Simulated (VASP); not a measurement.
Runs of VASP 6.6.1 on LiBr (rocksalt type). The structure is that of space group Fm-3m (No. 225), or close to it. The cells are those of the table. 

| cell | smearing | gap on the mesh (eV) | pressure (GPa) |
| --- | --- | --- | --- |
| a = 3.896 Å, angles 60.0°, 2 atoms | fermi-dirac 0.05 eV | (a) | 0.0 |
| a = 2.870 Å, angles 60.0°, 2 atoms | methfessel-paxton 0.15 eV | 2.98 | 171.5 |
| a = 2.870 Å, angles 60.0°, 2 atoms | fermi-dirac 0.005 eV | 2.98 | 171.5 |
| a = 3.286 Å, angles 60.0°, 2 atoms | fermi-dirac 0.05 eV | 5.59 | 40.0 |

Alike in all rows: task single point; level PBE; potentials or basis VASP PAW PBE potentials, release 64 (Li_sv, Br); no spin polarisation; k mesh 13 × 13 × 13; cutoff (eV) 750.

Problem. Fill in the values left out.

Solution. (a) 4.92.

Caveats: an odd mesh through Γ misses points on the zone boundary, where band edges can lie; the cell stands under pressure (at least some runs).

A k mesh can miss the band edges, and the runs leave out spin-orbit coupling on Br.

Timing: 4 timed runs behind this (PBE single point; inputs of 2 atoms) needed 14 to 29 s of wall time each, on one MPI rank of AMD EPYC 9R45 (Zen 5). Launch command: `mpirun -np 1 vasp_std > vasp.out`. The hosts were shared with other jobs.
